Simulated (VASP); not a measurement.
The system is ScAuSe2.

```
CELL_PARAMETERS angstrom
1.87790 1.08421 6.61506
-1.87790 1.08421 6.61506
0.00000 -2.16841 6.61506
ATOMIC_POSITIONS crystal
Sc 0.50000 0.50000 0.50000
Se 0.23958 0.23958 0.23958
Se 0.76042 0.76042 0.76042
Au 0.00000 0.00000 0.00000
```

- Program: VASP 6.6.1
- Task: relaxation of cell and atoms
- Functional: PBEsol
- Potentials or basis: VASP PAW PBE potentials, release 64 (Sc_sv, Se, Au)
- Cutoff: 600 eV
- k mesh: 6 × 6 × 6
- Occupations: gaussian, width 0.1 eV
- Spin: no spin polarisation

At the start: pressure 6.0 GPa; volume 20.20 Å³/atom.

Task: Where does the relaxation end?

Result: Over 9 steps the energy falls by 80.5 meV/atom and the volume is 20.96 Å³/atom (+3.7 %); space group R-3m (No. 166, to 0.05 Å).

The path:
```
step  energy change (eV)  largest force (eV/Å)  pressure (GPa)  volume (Å³)
   1              0.0000                1.2496            5.99        80.81
   2             -0.1457                0.3234           -3.95        89.96
   3             -0.1717                0.5524           -1.55        87.20
   4             -0.2354                0.3887           -1.03        86.09
   5             -0.3066                0.0943            0.94        83.27
   6             -0.3149                0.1610           -0.86        84.85
   7             -0.3154                0.1480           -0.51        84.53
   8             -0.3214                0.0793           -0.12        84.07
   9             -0.3222                0.0453            0.08        83.83
```

Final structure:
```
CELL_PARAMETERS angstrom
1.99201 1.15009 6.09854
-1.99201 1.15009 6.09854
0.00000 -2.30018 6.09854
ATOMIC_POSITIONS crystal
Sc 0.50000 0.50000 0.50000
Se 0.24755 0.24755 0.24755
Se 0.75245 0.75245 0.75245
Au 0.00000 0.00000 0.00000
```

Caveat: the PAW data sets were made with another functional, which shifts forces and pressure a little; the relaxation stopped at a loose force limit of 0.05 eV/Å, so its end isn't a converged minimum.

The PBEsol cell relaxation behind this (4 atoms in its input) took 18 min of wall time on one MPI rank of Intel Xeon Platinum 8488C (Sapphire Rapids). The command was `mpirun -np 1 vasp_std > vasp.out`. The host was shared with other jobs.
